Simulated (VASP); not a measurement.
Crystal: O.

```
O
1.0
     0.00000    2.17086    2.17086
     2.17086    0.00000    2.17086
     2.17086    2.17086    0.00000
O
2
Direct
  0.25000 0.25000 0.25000
  0.00000 0.00000 0.00000
```

Program: VASP 6.6.1. Alike in all runs: task single point; no spin polarisation; cell as given; k mesh 10 × 10 × 10; cutoff (eV) 600.

Task: Order these runs on this cell by their pressure, lowest first.
A. level revPBE+D4; potentials or basis VASP PAW PBE potentials, release 64 (O); smearing gaussian 0.1 eV
B. level revPBE; potentials or basis VASP PAW PBE potentials, release 64 (O); smearing gaussian 0.272114 eV
C. level LDA; potentials or basis VASP PAW LDA potentials, release 64 (O); smearing gaussian 0.1 eV

Result: C (-5.0 GPa), A (5.9 GPa), B (8.7 GPa).

Caveats: the cell stands under pressure (at least some runs); the PAW data sets were made with another functional, which shifts forces and pressure a little (at least some runs); the cell stands under tension (at least some runs); so wide a smearing shifts energies and pressures (at least some runs).

Cost: 3 timed runs behind this (inputs of 2 atoms) took 8.6 to 23 s of wall time each, on one MPI rank of Intel Xeon Platinum 8259CL (Skylake/Cascade Lake) or Intel Xeon Platinum 8488C (Sapphire Rapids). The hosts were shared, so the times are rough.
